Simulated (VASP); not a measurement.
Wanted: the native input for a VASP 6.6.1 run.

```yaml
Task: single point
Functional: PBE
Potentials_or_basis: VASP PAW PBE potentials, release 64 (Si, O)
Cutoff: 520 eV
k_mesh: 14 × 14 × 14
Occupations: gaussian, width 0.1 eV
Spin: no spin polarisation
Dipole_correction: no
Further_INCAR_settings: ALGO = Normal; EDIFF = 1e-06; NBANDS = 18
```

The structure of SiO lies in POSCAR:

```
SiO
1.0
   -2.0262312563      2.6744127267      3.1998242556
    2.0262312563     -2.6744127267      3.1998242556
    2.0262312563      2.6744127267     -3.1998242556
Si O
2 2
Direct
    0.0994316064      0.8494316064      0.2500000000
    0.9005683936      0.1505683936      0.7500000000
    0.0000000000      0.0000000000      0.0000000000
    0.5000000000      0.0000000000      0.5000000000
```

The cell was generated, and may not be a known phase.

These files were run (other wordings do the same):

INCAR

```
PREC = Accurate
ENCUT = 520
EDIFF = 1E-6
ISMEAR = 0
SIGMA = 0.1
LREAL = False
LASPH = True
NELM = 100
ALGO = Normal
ISIF = 2
LWAVE = False
LCHARG = False
GGA = PE
NBANDS = 18
```

KPOINTS

```
Automatic mesh
0
Gamma
  14 14 14
```

Potentials or basis: VASP PAW PBE potentials, release 64 (Si, O).

The run is started by

```sh
$ cat potpaw_PBE.64/Si/POTCAR potpaw_PBE.64/O/POTCAR > POTCAR
$ mpirun -np 1 vasp_std > vasp.out
```

Results of the run:

| Quantity | Value |
| --- | --- |
| Pressure | 0.0 GPa |
| Largest force | 0.029 eV/Å |
| Band gap on the k mesh | 0.01 eV |

Wall time 3.5 min on 1 thread of Intel(R) Xeon(R) 6975P-C (Granite Rapids) (shared host), peak memory 0.52 GiB.
